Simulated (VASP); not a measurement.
HgSe, 2 atoms in the cell. Symmetry: F-43m, No. 216, cubic system. The conventional cell has a = 5.586 Å, b = 5.586 Å, c = 5.586 Å, α = 90.00°, β = 90.00°, γ = 90.00°. Hg (site symmetry -43m) has 4 Se at 2.42 Å within 3.2 Å. Within 3.2 Å of Se (site symmetry -43m) lie 4 Hg at 2.42 Å.  This cell differs from its parent crystal: strain -0.080 along x and y, -0.080 along z.

| Property | Result |
| --- | --- |
| Program | VASP 6.6.1 |
| Task | single point |
| Functional | r2SCAN |
| Potentials or basis | VASP PAW PBE potentials, release 64 (Hg, Se) |
| Cutoff | 550 eV |
| k mesh | 14 × 14 × 14 |
| Occupations | gaussian, width 0.15 eV |
| Spin | no spin polarisation |
| Dipole correction | no |
| Further INCAR settings | ALGO = Normal; EDIFF = 1e-06; NBANDS = 16 |

Potentials or basis: VASP PAW PBE potentials, release 64 (Hg, Se).

Run with:

```bash
$ cat potpaw_PBE.64/Hg/POTCAR potpaw_PBE.64/Se/POTCAR > POTCAR
$ cp INCAR.step1 INCAR
$ mpirun -np 1 vasp_std > vasp.out
$ cp INCAR.step2 INCAR
$ mpirun -np 1 vasp_std > vasp.out
```

Hardware: 1 thread of Intel(R) Xeon(R) Platinum 8559C (Emerald Rapids), with other jobs on the host.

**Question.** How long does it take, and how much memory?

**Answer.** Wall time 2.4 min on 1 thread of Intel(R) Xeon(R) Platinum 8559C (Emerald Rapids), with other jobs on the host, peak memory 0.23 GiB. Counts: k points 104.
